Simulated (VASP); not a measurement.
Crystal: Mg3SeS2.

```
Mg Se S
1.0
     7.88518    0.00000    0.00000
    -3.94259    6.82876    0.00000
     0.00000    0.00000    3.77958
Mg Se S
3 1 2
Direct
  0.50000 0.00000 0.00000
  0.00000 0.50000 0.00000
  0.50000 0.50000 0.00000
  0.00000 0.00000 0.50000
  0.33333 0.66667 0.00000
  0.66667 0.33333 0.00000
```

The cell was generated, and may not be a known phase.

```yaml
Program: VASP 6.6.1
Task: relaxation of cell and atoms
Functional: PBE
Potentials_or_basis: VASP PAW PBE potentials, release 64 (Mg, Se, S)
Cutoff: 600 eV
k_mesh: 6 × 6 × 10
Occupations: gaussian, width 0.1 eV
Spin: no spin polarisation
```

At the start: pressure 0.0 GPa; volume 33.92 Å³/atom.

Problem. How do energy, volume and symmetry change on relaxing?

Solution. Over 7 steps the energy falls by 2.3 meV/atom and the volume is 35.06 Å³/atom (+3.4 %); space group P6/mmm (No. 191, to 0.1 Å) before and after.

Step by step:
| step | energy change (eV) | largest force (eV/Å) | pressure (GPa) | volume (Å³) |
| --- | --- | --- | --- | --- |
| 1 | 0.0000 | 0.0000 | 0.03 | 203.52 |
| 2 | -0.0034 | 0.0000 | 0.15 | 203.69 |
| 3 | -0.0064 | 0.0000 | 0.40 | 204.02 |
| 4 | -0.0085 | 0.0000 | 0.33 | 205.00 |
| 5 | -0.0126 | 0.0000 | 0.14 | 207.96 |
| 6 | -0.0114 | 0.0000 | -0.20 | 213.92 |
| 7 | -0.0135 | 0.0000 | 0.00 | 210.36 |

Final structure:
```
Mg Se S
1.0
     7.85700    0.00000    0.00000
    -3.92850    6.80436    0.00000
     0.00000    0.00000    3.93479
Mg Se S
3 1 2
Direct
  0.50000 0.00000 0.00000
  0.00000 0.50000 0.00000
  0.50000 0.50000 0.00000
  0.00000 0.00000 0.50000
  0.33333 0.66667 0.00000
  0.66667 0.33333 0.00000
```

Cost: the PBE cell relaxation behind this (6 atoms in its input) needed 11 min (wall time) on one MPI rank of Intel Xeon 8481C. Launch command: `mpirun -np 1 vasp_std > vasp.out`. The host was shared with other jobs.
